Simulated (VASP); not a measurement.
# TaS2 (m.a) in VASP: single point with PBEsol+D3(BJ)

Aim: the single point of TaS2 (m.a) with PBEsol+D3(BJ).

Everything below comes from runs of VASP 6.6.1. Logs are shortened: lines on timing, memory, paths and dates and some standing lists are left out, and cuts for length are marked.

### Step 1. The cell of the first run

The cell holds a slab with vacuum, 3 atoms: a = 3.228 Å, b = 3.228 Å, c = 24.520 Å, α = 90.00°, β = 90.00°, γ = 120.00°.

### Step 2. Single point, PBEsol+D3(BJ)

Contents of INCAR:

```
SYSTEM = TaS2
ALGO = Normal
DIPOL = 0.5 0.5 0.382
EDIFF = 1E-6
ENCUT = 400
GGA = PS
GGA_COMPAT = .False.
IDIPOL = 3
ISIF = 2
ISMEAR = 0
IVDW = 12
LASPH = .True.
LCHARG = .True.
LDIPOL = .True.
LELF = .True.
LREAL = .False.
LVACPOTAV = .True.
LVHAR = .True.
LWAVE = .False.
NBANDS = 18
NELM = 120
NELMDL = -8
PREC = Accurate
SIGMA = 0.04
```

Contents of KPOINTS:

```
k-points
0
Gamma
  12 12 1
  0 0 0
```

Contents of POSCAR:

```
TaS2
1.0
    3.2277827598      0.0000000000      0.0000000000
   -1.6138913799      2.7953418679      0.0000000000
    0.0000000000      0.0000000000     24.5200000000
S Ta
2 1
Direct
    0.6666666667      0.3333333333      0.3175760338
    0.6666666667      0.3333333333      0.4461780998
    0.3333333333      0.6666666667      0.3822768432
```

Potentials or basis: VASP PAW PBE potentials, release 64 (S, Ta_pv).

Launch:

```
$ cat potpaw_PBE.64/S/POTCAR potpaw_PBE.64/Ta_pv/POTCAR > POTCAR
$ mpirun -np 1 vasp_std > vasp.out
```

OUTCAR:

```text
SYSTEM = TaS2
   EDIFF = 1E-6
   ENCUT = 400
   GGA = PS
   ISIF = 2
   ISMEAR = 0
   IVDW = 12
   LASPH = .True.
   LREAL = .False.
   NELM = 120
   NELMDL = -8
   PREC = Accurate
 IVDW          = 12

 ion  position               nearest neighbor table
   1  0.667  0.333  0.318-   3 2.45   3 2.45   3 2.45
   2  0.667  0.333  0.446-   3 2.43   3 2.43   3 2.43
   3  0.333  0.667  0.382-   2 2.43   2 2.43   2 2.43   1 2.45   1 2.45   1 2.45

  LATTYP: Found a hexagonal cell.
 ALAT       =     3.2277827598
 C/A-ratio  =     7.5965459341

  Lattice vectors:

 A1 = (   3.2277827598,   0.0000000000,   0.0000000000)
 A2 = (  -1.6138913799,   2.7953418679,   0.0000000000)
 A3 = (   0.0000000000,   0.0000000000,  24.5200000000)

Analysis of symmetry for initial positions (statically):
=====================================================================
 Subroutine PRICEL returns:
 Original cell was already a primitive cell.

 Routine SETGRP: Setting up the symmetry group for a
 hexagonal supercell.

 Subroutine GETGRP returns: Found  6 space group operations
 (whereof  6 operations were pure point group operations)
 out of a pool of 24 trial point group operations.

The static configuration has the point symmetry C_3v.

Analysis of symmetry for dynamics (positions and initial velocities):
=====================================================================
 Subroutine PRICEL returns:
 Original cell was already a primitive cell.

 Routine SETGRP: Setting up the symmetry group for a
 hexagonal supercell.

 Subroutine GETGRP returns: Found  6 space group operations
 (whereof  6 operations were pure point group operations)
 out of a pool of 24 trial point group operations.

The dynamic configuration has the point symmetry C_3v.

 Subroutine INISYM returns: Found  6 space group operations
 (whereof  6 operations are pure point group operations),
 and found     1 'primitive' translations

----------------------------------------------------------------------------------------

                                     Primitive cell

  volume of cell :     221.2380

  direct lattice vectors                    reciprocal lattice vectors
     3.227782760  0.000000000  0.000000000     0.309810193  0.178868998  0.000000000
    -1.613891380  2.795341868  0.000000000     0.000000000  0.357737997  0.000000000
     0.000000000  0.000000000 24.520000000     0.000000000  0.000000000  0.040783034

  length of vectors
     3.227782760  3.227782760 24.520000000     0.357737997  0.357737997  0.040783034

  position of ions in fractional coordinates (direct lattice)
     0.666666667  0.333333333  0.317576034
     0.666666667  0.333333333  0.446178100
     0.333333333  0.666666667  0.382276843

  ion indices of the primitive-cell ions
   primitive index   ion index
                 1           1
                 2           2
                 3           3

----------------------------------------------------------------------------------------

 KPOINTS: k-points

Automatic generation of k-mesh.
 Grid dimensions read from file:
 generate k-points for:   12   12    1

 Generating k-lattice:

  Cartesian coordinates                     Fractional coordinates (reciprocal lattice)
     0.025817516  0.014905750  0.000000000     0.083333333  0.000000000  0.000000000
     0.000000000  0.029811500  0.000000000     0.000000000  0.083333333  0.000000000
     0.000000000  0.000000000  0.040783034     0.000000000  0.000000000  1.000000000

  Length of vectors
     0.029811500  0.029811500  0.040783034

  Shift w.r.t. Gamma in fractional coordinates (k-lattice)
     0.000000000  0.000000000  0.000000000

 Subroutine IBZKPT returns following result:
 ===========================================

 Found     19 irreducible k-points:

 Following reciprocal coordinates:
            Coordinates               Weight
  0.000000  0.000000  0.000000      1.000000
  0.083333  0.000000  0.000000      6.000000
  0.166667  0.000000  0.000000      6.000000
  0.250000 -0.000000  0.000000      6.000000
  0.333333 -0.000000  0.000000      6.000000
  0.416667  0.000000  0.000000      6.000000
[... 11 lines left out ...]
  0.333333  0.250000  0.000000     12.000000
  0.333333  0.333333  0.000000      2.000000
   k-points           NKPTS =     19   k-points in BZ     NKDIM =     19   number of bands    NBANDS=     18
   number of dos      NEDOS =    301   number of ions     NIONS =      3
   total plane-waves  NPLWV =  92160
   dimension x,y,z NGX =    24 NGY =   24 NGZ =  160
   dimension x,y,z NGXF=    48 NGYF=   48 NGZF=  320
   ions per type =               2   1
   NGX,Y,Z   is equivalent  to a cutoff of  12.36, 12.36, 10.85 a.u.
   NGXF,Y,Z  is equivalent  to a cutoff of  24.72, 24.72, 21.70 a.u.
 SYSTEM =  TaS2
   PREC   = accura    normal or accurate (medium, high low for compatibility)
   ISTART =      0    job   : 0-new  1-cont  2-samecut
   ICHARG =      2    charge: 1-file 2-atom 10-const
   ISPIN  =      1    spin polarized calculation?
   LNONCOLLINEAR =      F non collinear calculations
   LSORBIT =      F    spin-orbit coupling
   LASPH  =      T    aspherical Exc in radial PAW
   ENCUT  =  400.0 eV  29.40 Ry    5.42 a.u.   5.26  5.26 39.99*2*pi/ulx,y,z
   NELM   =    120;   NELMIN=  2; NELMDL= -8     # of ELM steps
   EDIFF  = 0.1E-05   stopping-criterion for ELM
   LREAL  =      F    real-space projection
   EDIFFG = 0.1E-04   stopping-criterion for IOM
   NSW    =      0    number of steps for IOM
   IBRION =     -1    ionic relax: 0-MD 1-quasi-New 2-CG
   NFREE  =      0    steps in history (QN), initial steepest desc. (CG)
   ISIF   =      2    stress and relaxation
   ISYM   =      2    0-nonsym 1-usesym 2-fastsym
   POTIM  = 0.5000    time-step for ionic-motion
   TEBEG  =    0.0;   TEEND  =   0.0 temperature during run
   PSTRESS=    0.0 pullay stress
   NELECT =      23.0000    total number of electrons
   NUPDOWN=      -1.0000    fix difference up-down
   EMIN   =  10.00;   EMAX   =-10.00  energy-range for DOS
   EFERMI =   0.00;   METHOD = LEGACY
   ISMEAR =     0;   SIGMA  =   0.04  broadening in eV -4-tet -1-fermi 0-gaus
   EFERMI_NEDOS =   21; number of points for ismear=-14 and -15
   IALGO  =     38    algorithm
   IMIX   =      4    mixing-type and parameters
     AMIX     =   0.40;   BMIX     =  1.00
     AMIX_MAG =   1.60;   BMIX_MAG =  1.00
  volume/ion in A,a.u.               =      73.75       497.66
  Fermi-wavevector in a.u.,A,eV,Ry     =   0.769776  1.454665  8.062196  0.592555
  Thomas-Fermi vector in A             =   1.870837
   LORBIT       =      0    0 simple, 1 ext, 2 COOP (PROOUT), +10 PAW based schemes
   GGA     = PS    functional components
   LHFCALC =     F    Hartree Fock is set to
   AEXX    =    0.0000 exact exchange contribution
   IVDW    =    12    specifies the selected vdW correction
   LEPSILON=     F    determine dielectric tensor
   LRPA    =     F    only Hartree local field effects (RPA)
 non-spin polarized calculation
 Gauss-broadening in eV      SIGMA  =   0.04
  energy-cutoff  :      400.00
  volume of cell :      221.24
 maximum number of plane-waves:      4042
 NGX is ok and might be reduce to    24
   NGX = 11   NGY = 11   NGZ = 79

 dipolmoment           0.000000      0.000000      0.000190 electrons x Angstroem

 number of electron      23.0000002 magnetization

 dipolmoment           0.000000      0.000000     -0.002362 electrons x Angstroem

 Free energy of the ion-electron system (eV)
  ---------------------------------------------------
  ext. energy  EPLUGINS =         0.00000000
  ---------------------------------------------------
  free energy    TOTEN  =       -24.54821100 eV

  energy without entropy =      -24.54615986  energy(sigma->0) =      -24.54718543

 E-fermi :  -3.2075     XC(G=0):  -3.0967

 val. band max:       -3.2359970932   @ k =   0.1667   0.1667   0.0000
 cond. band min:      -3.0683811024   @ k =   0.3333   0.1667   0.0000
 fundamental gap:      0.1676159908
 Fermi energy:        -3.2074582771

 k-point     1 :       0.0000    0.0000    0.0000
  band No.  band energies     occupation
      1     -37.4221      2.00000
      2     -37.2265      2.00000
      3     -37.2265      2.00000
      4     -17.4125      2.00000
      5     -15.7784      2.00000
      6      -9.0356      2.00000
[... 10 lines left out ...]
     17       1.9586      0.00000
     18       2.4857      0.00000

 k-point     2 :       0.0833    0.0000    0.0000
  band No.  band energies     occupation
      1     -37.4165      2.00000
      2     -37.2559      2.00000
      3     -37.2331      2.00000
      4     -17.2993      2.00000
      5     -15.7425      2.00000
      6      -8.8993      2.00000
[... 10 lines left out ...]
     17       2.3620      0.00000
     18       2.6258      0.00000

 k-point     3 :       0.1667    0.0000    0.0000
  band No.  band energies     occupation
      1     -37.4011      2.00000
      2     -37.3353      2.00000
      3     -37.2512      2.00000
      4     -16.9784      2.00000
      5     -15.6409      2.00000
      6      -8.5304      2.00000
[... 10 lines left out ...]
     17       2.9157      0.00000
     18       3.0217      0.00000

 k-point     4 :       0.2500   -0.0000    0.0000
  band No.  band energies     occupation
      1     -37.4419      2.00000
      2     -37.3801      2.00000
      3     -37.2757      2.00000
      4     -16.5062      2.00000
      5     -15.4921      2.00000
      6      -8.1456      2.00000
[... 270 lines left out ...]
      4     -15.3912      2.00000
      5     -15.1214      2.00000
      6      -8.3523      2.00000
[... 10 lines left out ...]
     17       4.1977      0.00000
     18       5.1613      0.00000

 k-point    18 :       0.3333    0.2500    0.0000
  band No.  band energies     occupation
      1     -37.5765      2.00000
      2     -37.4476      2.00000
      3     -37.3300      2.00000
      4     -15.1579      2.00000
      5     -15.0309      2.00000
      6      -8.3237      2.00000
[... 10 lines left out ...]
     17       3.7288      0.00000
     18       5.0337      0.00000

 k-point    19 :       0.3333    0.3333    0.0000
  band No.  band energies     occupation
      1     -37.5444      2.00000
      2     -37.4975      2.00000
      3     -37.3272      2.00000
      4     -15.0779      2.00000
      5     -14.9874      2.00000
      6      -8.3817      2.00000
[... 10 lines left out ...]
     17       3.9918      0.00000
     18       4.4587      0.00000

------------------------ aborting loop because EDIFF is reached ----------------------------------------

 Edisp (eV)   -0.73667

 E8    (eV) :    -0.5015

  FORCE on cell =-STRESS in cart. coord.  units (eV):
  Direction    XX          YY          ZZ          XY          YZ          ZX
  --------------------------------------------------------------------------------------
  -------------------------------------------------------------------------------------
  Total       1.49004     1.49004     0.09557     0.00000     0.00000    -0.00000
  in kB      10.79065    10.79065     0.69210     0.00000     0.00000    -0.00000
  external pressure =        7.42 kB  Pullay stress =        0.00 kB

 VOLUME and BASIS-vectors are now :
 -----------------------------------------------------------------------------
  energy-cutoff  :      400.00
  volume of cell :      221.24
      direct lattice vectors                 reciprocal lattice vectors
     3.227782760  0.000000000  0.000000000     0.309810193  0.178868998  0.000000000
    -1.613891380  2.795341868  0.000000000     0.000000000  0.357737997  0.000000000
     0.000000000  0.000000000 24.520000000     0.000000000  0.000000000  0.040783034

 POSITION                                       TOTAL-FORCE (eV/Angst)
 -----------------------------------------------------------------------------------
      1.61389      0.93178      7.78696         0.000000     -0.000000      0.087641
      1.61389      0.93178     10.94029        -0.000000     -0.000000      0.166949
     -0.00000      1.86356      9.37343        -0.000000      0.000000     -0.254590
 -----------------------------------------------------------------------------------
    total drift:                               -0.000000      0.000000     -0.000015

  FREE ENERGIE OF THE ION-ELECTRON SYSTEM (eV)
  ---------------------------------------------------
  free  energy   TOTEN  =       -25.2848771898 eV

  energy  without entropy=      -25.2828260518  energy(sigma->0) =      -25.28385162

 vacuum level on the upper side and lower side of the slab         2.698         2.745
```

Wall time 2.4 min (1 thread of Intel Xeon 8259CL, shared host); peak memory 0.3 GiB.

What came out:

```yaml
Free_energy: -25.2849 eV
Largest_force: 0.255 eV/Å
Dispersion_energy_per_atom: -0.246 eV
```

Forces in eV/Å, atoms in the order of the input:
```
S    0.000  0.000  0.088
S    0.000  0.000  0.167
Ta   0.000  0.000 -0.255
```

Caveat: the PAW data sets were made with another functional, which shifts forces and pressure a little; spin-orbit coupling is left out, which moves the levels of the heavy elements.
